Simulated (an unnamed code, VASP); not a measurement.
## Two plane-wave programs on CdGa

```
Cd Ga
1.0
     0.00000    3.54471    3.54471
     3.54471    0.00000    3.54471
     3.54471    3.54471    0.00000
Cd Ga
2 2
Direct
  0.50000 0.50000 0.50000
  0.75000 0.75000 0.75000
  0.00000 0.00000 0.00000
  0.25000 0.25000 0.25000
```

Alike in both runs: task relaxation of cell and atoms; functional PBE; k mesh 12 × 12 × 12; occupations gaussian, width 0.1 eV; no spin polarisation.

```csv
,VASP,unnamed code
version,VASP 6.6.1,unnamed code
potentials or method,"VASP PAW PBE potentials, release 64 (Cd, Ga_d)","scalar-relativistic, plane waves, PAW"
plane-wave cutoff (eV),600,420
valence electrons in the cell,50,66
```

The unnamed code gave:

| Quantity | Value |
| --- | --- |
| gap on the k mesh at the Fermi level, each at its own relaxed structure (eV) | none |
| relaxed volume (Å³/atom) | 21.61 |
| relaxed length of the cell vector where the two differ most in proportion (Å) | 4.963 |

**Question.** Estimate VASP's values.

**Answer.** gap on the k mesh at the Fermi level, each at its own relaxed structure (eV): none; relaxed volume (Å³/atom): 21.68; relaxed length of the cell vector where the two differ most in proportion (Å): 4.968.

A gap of «none» marks a metal or a gap that the smearing closes. VASP's potentials hold 50 valence electrons a cell and the unnamed code's 66, so a difference there can come from the potentials and not from the codes.

Cost of the runs:

|  | VASP | unnamed code |
| --- | --- | --- |
| wall time | not given | 83 s |
| run on | 1 core | 1 thread |
| processor | Intel Xeon 6975P-C (Granite Rapids) | not recorded |
| launch command | `mpirun -np 1 vasp_std > vasp.out` | `dft run input.yaml --threads 1 --pin off --max-ram 2560MiB --backend cpu --events-out ev --progress --plain --runs-dir out` |

Each run was timed once on a shared host, so it is rough. The unnamed code's time covers its whole relaxation, of 3 steps. The unnamed code was a development build. These times show the scale of the cost.
